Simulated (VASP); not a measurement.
# Re: single point with LDA

Re:

```xyz
3
Lattice="4.3187 0.0000 0.0000 -2.1594 3.7401 0.0000 0.0000 0.0000 2.7038" Properties=species:S:1:pos:R:3 pbc="T T T"
Re    0.0000    0.0000    0.0000
Re    0.0000    2.4934    1.3519
Re    2.1594    1.2467    1.3519
```

This isn't the form of Re at room conditions, which is hcp.

| Item | Value |
| --- | --- |
| Program | VASP 6.6.1 |
| Task | single point |
| Functional | LDA |
| Potentials or basis | VASP PAW LDA potentials, release 64 (Re) |
| Cutoff | 520 eV |
| k mesh | 11 × 11 × 15 |
| Occupations | fermi-dirac, width 0.1 eV |
| Spin | no spin polarisation |
| Dipole correction | no |
| Further INCAR settings | ALGO = Normal; EDIFF = 1e-07; NBANDS = 18 |

```yaml
Pressure: 1.0 GPa
Band_gap_on_the_k_mesh: zero (an odd number of electrons rules out a gap without spin polarisation)
```

Stress tensor (GPa, compression positive):
```
0.79 0.00 0.00
0.00 0.79 0.00
0.00 0.00 1.42
```

Levels at points of the mesh, in eV from the Fermi level:
```csv
k point,band 6,band 7,band 8,band 9,band 10,band 11,band 12,band 13,band 14,band 15
"(0.00, 0.00, 0.00)",-2.89,-2.89,-2.02,-0.88,-0.88,-0.03,-0.03,0.04,0.04,4.46
```

Wall time 40 s on 1 thread of Intel Xeon 8481C, on a shared host, peak memory 0.2 GiB.

Caveat: spin-orbit coupling is left out, which moves the levels of the heavy elements.
